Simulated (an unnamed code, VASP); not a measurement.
# C: VASP beside the unnamed code

```
CELL_PARAMETERS angstrom
2.44420 0.00000 0.00000
-1.22210 2.11674 0.00000
0.00000 0.00000 3.54232
ATOMIC_POSITIONS crystal
C 0.32396 0.64793 0.00000
C 0.67604 0.35207 0.00000
```

Change from the starting cell: mode 6 frozen in at -0.040 Å, equal normal strain along x, y and z -0.0083.

Alike in both runs: task single point; functional PBE; dispersion D3(BJ); k mesh 21 × 21 × 12; occupations gaussian, width 0.15 eV; no spin polarisation.

|  | VASP | unnamed code |
| --- | --- | --- |
| version | VASP 6.6.1 | unnamed code |
| potentials or method | VASP PAW PBE potentials, release 64 (C) | scalar-relativistic, plane waves, PAW |
| plane-wave cutoff (eV) | 520 | 520 |
| valence electrons in the cell | 8 | 8 |

|  | VASP | unnamed code | unnamed code less VASP |
| --- | --- | --- | --- |
| gap on the k mesh at the Fermi level (eV) | none | none | - |
| pressure (GPa) | 10.3 | 9.9 | -0.38 |
| traceless stress, the component that is largest in VASP (GPa) | 14.04 | 13.68 | -0.362 |
| rms of the force components (eV/Å) | 2.359 | 2.358 | -0.0014 |

Atom by atom the forces differ by 0.001 eV/Å (rms over components). A gap of «none» marks a metal or a gap that the smearing closes.

Run times:

- unnamed code: 19 s of wall time on 1 thread of an Arm Neoverse N1, started by `dft run input.yaml --threads 1 --pin off --max-ram 2048MiB --backend cpu --events-out ev --progress --plain --runs-dir out`.

Each time is that of a single run on a host shared with other jobs, which can slow it. A run may also have computed things that aren't shown. The unnamed code was a development build.
